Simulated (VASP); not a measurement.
A run of VASP 6.6.1 is set up as follows.

Contents of INCAR:

```
SYSTEM = Si
PREC = Accurate
ENCUT = 520
EDIFF = 1E-7
ISMEAR = 0
SIGMA = 0.15
LREAL = .FALSE.
LASPH = .TRUE.
NELM = 100
ALGO = Fast
ISIF = 2
LWAVE = .FALSE.
LCHARG = .TRUE.
LELF = .TRUE.
LVHAR = .TRUE.
NBANDS = 11
```

Contents of KPOINTS:

```
Automatic mesh
0
G
  26 26 26
  0 0 0
```

POSCAR

```
Si
1.0
   -2.5015362239      2.5015362239      1.3379317167
    2.5015362239     -2.5015362239      1.3379317167
    2.5015362239      2.5015362239     -1.3379317167
Si
2
Direct
    0.2500000000      0.7500000000      0.5000000000
    0.5000000000      0.5000000000      0.0000000000
```

Potentials or basis: VASP PAW LDA potentials, release 64 (Si).

Command:

```bash
$ cat potpaw_LDA.64/Si/POTCAR > POTCAR
$ mpirun -np 1 vasp_std > vasp.out
```

Predict the pressure.

-10.9 GPa.

Predict the band gap on the k mesh.

zero (bands 4 and 5 overlap by 5.51 eV).

Stress tensor (GPa, compression positive):
```
-11.66   0.00   0.00
  0.00 -11.66   0.00
  0.00   0.00  -9.32
```

Caveat: the cell differs from its parent crystal (strain +0.050 along x and y, +0.025 along z); the cell stands under tension.

Cost: the LDA single point behind this (2 atoms in its input) took 10 min on one MPI rank of virtual AMD Turin. The host was shared with other jobs, which can slow a run.
